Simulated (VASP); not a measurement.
Si12O23 (a cell with a defect), 35 atoms in the cell. The cell holds a defect, 35 atoms: a = 7.454 Å, b = 7.454 Å, c = 10.042 Å, α = 70.32°, β = 70.32°, γ = 71.37°. 

- Program: VASP 6.6.1
- Task: electric field gradients
- Functional: PBE
- Potentials or basis: VASP PAW PBE potentials, release 64 (Si, O)
- Cutoff: 520 eV
- k mesh: 1 × 1 × 1, shifted
- Occupations: gaussian, width 0.01 eV
- Spin: collinear spin
- Fixed moment: 1 μB
- Dipole correction: no
- Charge: -1
- Further INCAR settings: ALGO = Normal; EDIFF = 1e-08; NBANDS = 120; NELECT = 187.0

Potentials or basis: VASP PAW PBE potentials, release 64 (Si, O).

Command:

```console
$ cat potpaw_PBE.64/Si/POTCAR potpaw_PBE.64/O/POTCAR > POTCAR
$ mpirun -np 1 vasp_std > vasp.out
```

Hardware: 1 thread of Oxide Virtual Turin-like Processor (shared host).

Estimate the wall time of this run.

Wall time 6.6 min on 1 thread of Oxide Virtual Turin-like Processor, with other jobs on the host, peak memory 0.73 GiB. Counts: scf iterations 22, k points 1.
